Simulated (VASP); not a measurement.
# MoHSeS in VASP: further runs

Runs on MoHSeS. Level: PBE+D3(BJ). Tasks: single point.

All numbers are computed with VASP 6.6.1; they aren't measurements. Logs are shortened: lines on timing, memory, paths and dates and some standing lists are left out, and cuts for length are marked.

## Step 1: The cell of the first run

The cell holds a slab with vacuum, 4 atoms: a = 3.174 Å, b = 3.174 Å, c = 18.859 Å, α = 90.00°, β = 90.00°, γ = 120.00°.

## Step 2: Single point, PBE+D3(BJ), collinear spin

The input, INCAR:

```
  PREC = Accurate
  ENCUT = 400
  EDIFF = 1E-6
  ISMEAR = 0
  SIGMA = 0.1
  LREAL = False
  LASPH = True
  NELM = 200
  ALGO = Normal
  ISIF = 2
  LWAVE = False
  LCHARG = False
  ISPIN = 2
  MAGMOM = 0 0 0 1
  LORBIT = 11
  LMAXMIX = 4
  LDIPOL = True
  IDIPOL = 3
  DIPOL = 0.5 0.5 0.342
  GGA = PE
  IVDW = 12
  NBANDS = 26
  GGA_COMPAT = False
  NELMDL = -8
```

The input, KPOINTS:

```
Automatic mesh
0
Gamma
  9 9 1
```

The input, POSCAR:

```
MoHSeS
1.0
    3.1742275654      0.0000000000      0.0000000000
   -1.5871137827      2.7489617091      0.0000000000
    0.0000000000      0.0000000000     18.8593381646
Mo S Se H
1 1 1 1
Direct
    0.0000000000      0.0000000000      0.3074725839
    0.3333333333      0.6666666667      0.3902225041
    0.6666666667      0.3333333333      0.2120965203
    0.3333333333      0.8333333333      0.4590372104
```

Potentials or basis: VASP PAW PBE potentials, release 64 (Mo_sv, S, Se, H).

On the command line:

```bash
$ cat potpaw_PBE.64/Mo_sv/POTCAR potpaw_PBE.64/S/POTCAR potpaw_PBE.64/Se/POTCAR potpaw_PBE.64/H/POTCAR > POTCAR
$ mpirun -np 1 vasp_std > vasp.out
```

OUTCAR:

```text
PREC = Accurate
   ENCUT = 400
   EDIFF = 1E-6
   ISMEAR = 0
   LREAL = False
   LASPH = True
   NELM = 200
   ISIF = 2
   ISPIN = 2
   LORBIT = 11
   GGA = PE
   IVDW = 12
   NELMDL = -8
 IVDW          = 12

 ion  position               nearest neighbor table
   1  0.000  0.000  0.307-   2 2.41   2 2.41   2 2.41   3 2.57   3 2.57   3 2.57
   2  0.333  0.667  0.390-   4 1.40   1 2.41   1 2.41   1 2.41
   3  0.667  0.333  0.212-   1 2.57   1 2.57   1 2.57
   4  0.333  0.833  0.459-   2 1.40

  LATTYP: Found a hexagonal cell.
 ALAT       =     3.1742275654
 C/A-ratio  =     5.9413944892

  Lattice vectors:

 A1 = (   3.1742275654,   0.0000000000,   0.0000000000)
 A2 = (  -1.5871137827,   2.7489617091,   0.0000000000)
 A3 = (   0.0000000000,   0.0000000000,  18.8593381646)

Analysis of symmetry for initial positions (statically):
=====================================================================
 Subroutine PRICEL returns:
 Original cell was already a primitive cell.

 Routine SETGRP: Setting up the symmetry group for a
 hexagonal supercell.

 Subroutine GETGRP returns: Found  1 space group operations
 (whereof  1 operations were pure point group operations)
 out of a pool of 24 trial point group operations.

The static configuration has the point symmetry C_1 .

Analysis of symmetry for dynamics (positions and initial velocities):
=====================================================================
 Subroutine PRICEL returns:
 Original cell was already a primitive cell.

 Routine SETGRP: Setting up the symmetry group for a
 hexagonal supercell.

 Subroutine GETGRP returns: Found  1 space group operations
 (whereof  1 operations were pure point group operations)
 out of a pool of 24 trial point group operations.

The dynamic configuration has the point symmetry C_1 .

Analysis of structural, dynamic, and magnetic symmetry:
=====================================================================
 Subroutine PRICEL returns:
 Original cell was already a primitive cell.

 Routine SETGRP: Setting up the symmetry group for a
 hexagonal supercell.

 Subroutine GETGRP returns: Found  1 space group operations
 (whereof  1 operations were pure point group operations)
 out of a pool of 24 trial point group operations.

The overall configuration has the point symmetry C_1 .

 Subroutine INISYM returns: Found  1 space group operations
 (whereof  1 operations are pure point group operations),
 and found     1 'primitive' translations

[... 138 lines left out ...]

 number of electron      27.0000000 magnetization       0.0000564

 number of electron      27.0000000 magnetization      -0.0000050

 dipolmoment           0.000000      0.000000     -0.076940 electrons x Angstroem

 Free energy of the ion-electron system (eV)
  ---------------------------------------------------
  ext. energy  EPLUGINS =         0.00000000
  ---------------------------------------------------
  free energy    TOTEN  =       -22.38992141 eV

  energy without entropy =      -22.37920766  energy(sigma->0) =      -22.38456454

 E-fermi :   0.3044     XC(G=0):  -4.5167

 val. band max:        0.3009914092   @ k =  -0.1111   0.2222   0.0000
 cond. band min:       0.3341370084   @ k =   0.1111   0.3333   0.0000
 fundamental gap:      0.0331455992
 Fermi energy:         0.3044368676

 spin component 1

 k-point     1 :       0.0000    0.0000    0.0000
  band No.  band energies     occupation
      1     -61.2913      1.00000
      2     -35.5053      1.00000
      3     -35.2251      1.00000
      4     -35.2163      1.00000
      5     -15.7430      1.00000
      6     -14.3197      1.00000
[... 661 lines left out ...]
     24       8.3257      0.00000
     25       8.9916      0.00000

 [... further k-points ...]

 spin component 2

 k-point     1 :       0.0000    0.0000    0.0000
  band No.  band energies     occupation
      1     -61.2913      1.00000
      2     -35.5053      1.00000
      3     -35.2251      1.00000
      4     -35.2163      1.00000
      5     -15.7430      1.00000
      6     -14.3197      1.00000
[... 661 lines left out ...]
     24       8.3234      0.00000
     25       8.9921      0.00000

 [... further k-points ...]

 [bands above 25 left out]

------------------------ aborting loop because EDIFF is reached ----------------------------------------

 vacuum level on the upper side and lower side of the slab       (xc-potential included)        -0.776         0.769

 Edisp (eV)   -1.10789

 E8    (eV) :    -0.4807

  FORCE on cell =-STRESS in cart. coord.  units (eV):
  Direction    XX          YY          ZZ          XY          YZ          ZX
  --------------------------------------------------------------------------------------
  -------------------------------------------------------------------------------------
  Total       0.71660     1.85898    -0.07930     0.35357     0.26384     0.37360
  in kB       6.97673    18.09888    -0.77207     3.44230     2.56868     3.63736
  external pressure =        8.10 kB  Pullay stress =        0.00 kB

 VOLUME and BASIS-vectors are now :
 -----------------------------------------------------------------------------
  energy-cutoff  :      400.00
  volume of cell :      164.56
      direct lattice vectors                 reciprocal lattice vectors
     3.174227565  0.000000000  0.000000000     0.315037274  0.181886855  0.000000000
    -1.587113783  2.748961709  0.000000000     0.000000000  0.363773710  0.000000000
     0.000000000  0.000000000 18.859338165     0.000000000  0.000000000  0.053024130

 POSITION                                       TOTAL-FORCE (eV/Angst)
 -----------------------------------------------------------------------------------
      0.00000      0.00000      5.79873         0.051377     -0.671604     -0.422172
     -0.00000      1.83264      7.35934        -0.101401      0.413304      0.308336
      1.58711      0.91632      4.00000        -0.083499      0.240869      0.151644
     -0.26452      2.29080      8.65714         0.133522      0.017431     -0.037808
 -----------------------------------------------------------------------------------
    total drift:                                0.000006     -0.000007      0.000025

  FREE ENERGIE OF THE ION-ELECTRON SYSTEM (eV)
  ---------------------------------------------------
  free  energy   TOTEN  =       -23.4978080985 eV

  energy  without entropy=      -23.4870943502  energy(sigma->0) =      -23.49245122

 vacuum level on the upper side and lower side of the slab         3.357         4.953

 total charge

# of ion       s       p       d       tot
------------------------------------------
    1        2.264   6.181   3.996  12.441
    2        1.328   2.422   0.000   3.750
    3        1.487   2.297   0.061   3.845
    4        0.535   0.030   0.000   0.564
--------------------------------------------------
tot          5.613  10.929   4.058  20.600

 magnetization (x)

# of ion       s       p       d       tot
------------------------------------------
    1        0.000   0.000   0.000   0.000
    2        0.000  -0.000   0.000  -0.000
    3        0.000  -0.000   0.000  -0.000
    4        0.000   0.000   0.000   0.000
--------------------------------------------------
tot          0.000  -0.000   0.000   0.000
```

OSZICAR:

```text
N       E                     dE             d eps       ncg     rms          rms(c)
DAV:   1     0.125215984314E+03    0.12522E+03   -0.12505E+04  5416   0.687E+02
DAV:   2    -0.140393817844E+02   -0.13926E+03   -0.13365E+03  5468   0.185E+02
DAV:   3    -0.222853554730E+02   -0.82460E+01   -0.81151E+01  5214   0.387E+01
DAV:   4    -0.224291514057E+02   -0.14380E+00   -0.14359E+00  5580   0.549E+00
[... 22 lines left out ...]
DAV:  27    -0.223899074530E+02   -0.54653E-05   -0.69028E-07  4356   0.253E-03    0.163E-03
DAV:  28    -0.223899159866E+02   -0.85336E-05   -0.12577E-06  3968   0.280E-03    0.108E-03
DAV:  29    -0.223899198234E+02   -0.38368E-05   -0.58842E-07  3994   0.194E-03    0.632E-04
DAV:  30    -0.223899209935E+02   -0.11701E-05   -0.22189E-07  3860   0.160E-03    0.548E-04
DAV:  31    -0.223899214128E+02   -0.41930E-06   -0.53374E-08  3710   0.989E-04
   1 F= -.23497808E+02 E0= -.23492451E+02  d E =-.107137E-01  mag=    -0.0000
```

Run time: 9.4 min. Hardware: 1 thread of Oxide Virtual Turin-like, shared host; peak memory 0.4 GiB.

What came out:

| Item | Value |
| --- | --- |
| Free energy | -23.4978 eV |
| Largest force | 0.795 eV/Å |
| Net moment | 0.00 μB per cell |
| Valence electrons inside the program's atomic spheres | Mo 12.44; S 3.75; Se 3.85; H 0.56 |
| Dispersion energy per atom | -0.277 eV |

Forces on the atoms (eV/Å):
```
Mo   0.051 -0.672 -0.422
S   -0.101  0.413  0.308
Se  -0.083  0.241  0.152
H    0.134  0.017 -0.038
```

Levels at points of the mesh, in eV from the Fermi level:
Spin up:
| k point | band 12 | band 13 | band 14 | band 15 | band 16 | band 17 |
| --- | --- | --- | --- | --- | --- | --- |
| (0.00, 0.00, 0.00) | -0.87 | -0.84 | -0.02 | 0.11 | 1.57 | 2.82 |
Spin down:
| k point | band 12 | band 13 | band 14 | band 15 | band 16 | band 17 |
| --- | --- | --- | --- | --- | --- | --- |
| (0.00, 0.00, 0.00) | -0.87 | -0.84 | -0.02 | 0.11 | 1.57 | 2.82 |

## Step 3: Single point, PBE+D3(BJ), collinear spin

Edit INCAR of step 2 so:

```diff
@@ -18,3 +18,3 @@
   IDIPOL = 3
-  DIPOL = 0.5 0.5 0.342
+  DIPOL = 0.5 0.5 0.317
   GGA = PE
```

KPOINTS is that of step 2.

Edit POSCAR of step 2 so:

```diff
@@ -11,2 +11,2 @@
     0.6666666667      0.3333333333      0.2120965203
-    0.3333333333      0.8333333333      0.4590372104
+    0.5000000000      1.3333333333      0.3566605059
```

Potentials or basis: VASP PAW PBE potentials, release 64 (Mo_sv, S, Se, H).

On the command line:

```bash
$ cat potpaw_PBE.64/Mo_sv/POTCAR potpaw_PBE.64/S/POTCAR potpaw_PBE.64/Se/POTCAR potpaw_PBE.64/H/POTCAR > POTCAR
$ mpirun -np 1 vasp_std > vasp.out
```

Run time: 11 min. Hardware: 1 thread of Oxide Virtual Turin-like, shared host; peak memory 0.4 GiB.

The run converged. Its results:

* Free energy: -22.8067 eV
* Largest force: 2.531 eV/Å
* Net moment: 0.00 μB per cell
* Valence electrons inside the program's atomic spheres: Mo 12.60; S 3.73; Se 3.86; H 0.60
* Dispersion energy per atom: -0.290 eV

Forces on the atoms (eV/Å):
```
Mo  -0.045 -0.677 -1.546
S   -0.962  0.291  2.323
Se  -0.104 -0.017 -0.792
H    1.110  0.403  0.015
```

Levels at points of the mesh, in eV from the Fermi level:
Spin up:
| k point | band 12 | band 13 | band 14 | band 15 | band 16 | band 17 |
| --- | --- | --- | --- | --- | --- | --- |
| (0.00, 0.00, 0.00) | -1.59 | -1.16 | -0.27 | 0.17 | 2.06 | 3.04 |
Spin down:
| k point | band 12 | band 13 | band 14 | band 15 | band 16 | band 17 |
| --- | --- | --- | --- | --- | --- | --- |
| (0.00, 0.00, 0.00) | -1.59 | -1.16 | -0.27 | 0.17 | 2.06 | 3.04 |
